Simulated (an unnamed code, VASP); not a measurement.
**One calculation of MgZrH4, two programs**

```
Mg Zr H
1.0
    -2.25421    2.25421    2.78610
     2.25421   -2.25421    2.78610
     2.25421    2.25421   -2.78610
Mg Zr H
1 1 4
Direct
  0.50000 0.50000 0.00000
  0.00000 0.00000 0.00000
  0.00018 0.00018 0.50011
  0.50007 0.50007 0.49989
  0.99982 0.49993 0.00000
  0.49993 0.99982 0.00000
```

Alike in both runs: functional PBE; k mesh 3 × 3 × 3; occupations gaussian, width 0.15 eV; no spin polarisation.

The unnamed code relaxed the structure, and its values are those at the end. VASP's run is a single point on that final structure, the one shown.

```csv
,VASP,unnamed code
version,VASP 6.6.1,unnamed code
potentials or method,"VASP PAW PBE potentials, release 64 (Mg, Zr_sv, H)","scalar-relativistic, plane waves, PAW"
plane-wave cutoff (eV),600,420
valence electrons in the cell,18,26
```

```csv
,VASP,unnamed code,unnamed code less VASP
gap on the k mesh at the Fermi level (eV),none,none,-
pressure (GPa),-0.2,-0.1,+0.10
```

A gap of «none» marks a metal or a gap that the smearing closes. The functional is the same, so the differences come from potentials, cutoffs and numerics. VASP's potentials hold 18 valence electrons a cell and the unnamed code's 26, so a difference there can come from the potentials and not from the codes.

The k mesh is coarse, so the values compare programs but aren't converged.

Cost of the runs:

|  | unnamed code | VASP |
| --- | --- | --- |
| wall time | 5.9 s | not given |
| run on | 1 thread | 1 core |
| processor | Intel Xeon 6975P-C (Granite Rapids) | AMD EPYC 7R13 (Zen 3) |
| launch command | `dft run input.yaml --threads 1 --pin off --max-ram 2560MiB --backend cpu --events-out ev --progress --plain --runs-dir out` | `mpirun -np 1 vasp_std > vasp.out` |

Each run was timed once on a host shared with other jobs, which can slow it. The unnamed code's time covers its whole relaxation, of 8 steps. The unnamed code was a development build.
